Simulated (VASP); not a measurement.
Wanted: the native input for a VASP 6.6.1 run.

- Task: single point
- Functional: r2SCAN
- Potentials or basis: VASP PAW PBE potentials, release 64 (Rh_pv, Si, H)
- Cutoff: 550 eV
- k mesh: 8 × 8 × 8
- Occupations: tetrahedron
- Spin: no spin polarisation
- Dipole correction: no
- Further INCAR settings: ALGO = Normal; EDIFF = 1e-06; NBANDS = 24

The system is Si2H6Rh.

```
CELL_PARAMETERS angstrom
0.00000 3.39601 3.39601
3.39601 0.00000 3.39601
3.39601 3.39601 0.00000
ATOMIC_POSITIONS crystal
Rh 0.00000 0.00000 0.00000
Si 0.25000 0.25000 0.25000
Si 0.75000 0.75000 0.75000
H 0.77700 0.22300 0.22300
H 0.22300 0.77700 0.22300
H 0.22300 0.77700 0.77700
H 0.77700 0.22300 0.77700
H 0.22300 0.22300 0.77700
H 0.77700 0.77700 0.22300
```

The input as run:

POSCAR

```
Si2H6Rh
1.0
    0.0000000000      3.3960090000      3.3960090000
    3.3960090000      0.0000000000      3.3960090000
    3.3960090000      3.3960090000      0.0000000000
Rh Si H
1 2 6
Direct
    0.0000000000      0.0000000000      0.0000000000
    0.2500000000      0.2500000000      0.2500000000
    0.7500000000      0.7500000000      0.7500000000
    0.7770000000      0.2230000000      0.2230000000
    0.2230000000      0.7770000000      0.2230000000
    0.2230000000      0.7770000000      0.7770000000
    0.7770000000      0.2230000000      0.7770000000
    0.2230000000      0.2230000000      0.7770000000
    0.7770000000      0.7770000000      0.2230000000
```

INCAR.step1

```
SYSTEM = Si2H6Rh
  PREC = Accurate
  ENCUT = 550
  ISMEAR = -5
  SIGMA = 0.1
  LREAL = .FALSE.
  LASPH = .TRUE.
  NELM = 120
  NBANDS = 24
  GGA = PE
  ALGO = Normal
  EDIFF = 1E-5
  LWAVE = .TRUE.
  LCHARG = .FALSE.
  GGA_COMPAT = .FALSE.
```

INCAR.step2

```
SYSTEM = Si2H6Rh
  PREC = Accurate
  ENCUT = 550
  EDIFF = 1E-6
  ISMEAR = -5
  SIGMA = 0.1
  LREAL = .FALSE.
  LASPH = .TRUE.
  NELM = 120
  ALGO = Normal
  ISIF = 2
  LWAVE = .FALSE.
  LCHARG = .TRUE.
  METAGGA = R2SCAN
  LMIXTAU = .TRUE.
  LELF = .TRUE.
  LVHAR = .TRUE.
  NBANDS = 24
  ISTART = 1
  GGA_COMPAT = .FALSE.
```

KPOINTS

```
regular mesh
0
G
  8 8 8
  0 0 0
```

Potentials or basis: VASP PAW PBE potentials, release 64 (Rh_pv, Si, H).

The run is started by

```bash
$ cat potpaw_PBE.64/Rh_pv/POTCAR potpaw_PBE.64/Si/POTCAR potpaw_PBE.64/H/POTCAR > POTCAR
$ cp INCAR.step1 INCAR
$ mpirun -np 1 vasp_std > vasp.out
$ cp INCAR.step2 INCAR
$ mpirun -np 1 vasp_std > vasp.out
```

It gave:

The pressure is 20.5 GPa and the largest force is 3.158 eV/Å. The band gap on the k mesh is zero (an odd number of electrons rules out a gap without spin polarisation).

Caveat: the cell stands under pressure; the PAW data sets were made with another functional, which shifts forces and pressure a little; an odd number of electrons without spin polarisation forces a metal; a magnetic or distorted state may lie lower; tetrahedron occupations give inexact forces and stress in metals.

Wall time 4.6 min on 1 thread of Intel Xeon 8481C, with other jobs on the host, peak memory 0.29 GiB.
